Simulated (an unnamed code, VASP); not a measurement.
## Sb in VASP and in the unnamed code

INCAR

```
SYSTEM = Sb
ALGO     = Normal         ! electronic algorithm
EDIFF    = 1E-7           ! SCF threshold, eV
EDIFFG   = -0.04          ! ionic threshold
ENCUT    = 500            ! plane-wave cutoff, eV
GGA      = PE             ! functional
GGA_COMPAT= .False.      
IBRION   = 2              ! ionic algorithm
ISIF     = 3              ! what is computed and relaxed
ISMEAR   = 0              ! smearing method
LASPH    = .True.         ! aspherical terms in the spheres
LCHARG   = .False.        ! write CHGCAR
LREAL    = .False.        ! projectors in reciprocal space
LWAVE    = .False.        ! write WAVECAR
NELM     = 120            ! most SCF steps
NELMIN   = 4            
NSW      = 90             ! ionic steps
PREC     = Accurate       ! precision mode
SIGMA    = 0.1            ! smearing width, eV
```

The input KPOINTS:

```
k-points
0
Gamma
  6 6 2
  0 0 0
```

File POSCAR:

```
Sb
1.0
    3.2776889962     -2.1663016867      0.0000000000
    3.2776889962      2.1663016867      0.0000000000
    0.0000000000      0.0000000000      8.8368844612
Sb
4
Direct
    0.8500000000      0.1500000000      0.1170000000
    0.6500000000      0.3500000000      0.6170000000
    0.1500000000      0.8500000000      0.8830000000
    0.3500000000      0.6500000000      0.3830000000
```

Input for the unnamed code:

```yaml
crystal:
  lattice:
    - [3.2776889962, -2.1663016867, 0.0]
    - [3.2776889962, 2.1663016867, 0.0]
    - [0.0, 0.0, 8.8368844612]
  atoms:
    - { symbol: Sb, position: [0.85, 0.15, 0.117] }
    - { symbol: Sb, position: [0.65, 0.35, 0.617] }
    - { symbol: Sb, position: [0.15, 0.85, 0.883] }
    - { symbol: Sb, position: [0.35, 0.65, 0.383] }
basis:
  ecutwfc: 420
kpoints:
  mp_grid: { grid: [6, 6, 2] }
hamiltonian:
  xc: pbe
scf:
  occupations: { method: gaussian, width: 0.1 }
  lower_state_search: "off"
output:
  forces: true
  stress: true
  eigenvalues: true
relax:
  adjacent_minimum: "off"
  f_tol: 0.04
  max_steps: 70
  cell: { stress_tol: 0.4 }
```

Alike in both runs: task relaxation of cell and atoms; functional PBE; k mesh 6 × 6 × 2; occupations gaussian, width 0.1 eV; no spin polarisation.

|  | VASP | unnamed code |
| --- | --- | --- |
| version | VASP 6.6.1 | unnamed code |
| potentials or method | VASP PAW PBE potentials, release 64 (Sb_d_GW) | scalar-relativistic, plane waves, PAW |
| plane-wave cutoff (eV) | 500 | 420 |
| valence electrons in the cell | 60 | 60 |

|  | VASP | unnamed code | unnamed code less VASP |
| --- | --- | --- | --- |
| gap on the k mesh at the Fermi level, each at its own relaxed structure (eV) | none | none | - |
| relaxed volume (Å³/atom) | 28.86 | 28.35 | -0.507 |
| relaxed length of the cell vector where the two differ most in proportion (Å) | 10.722 | 10.586 | -0.1359 |

A gap of «none» marks a metal or a gap that the smearing closes.

Neither program's run includes spin-orbit coupling.
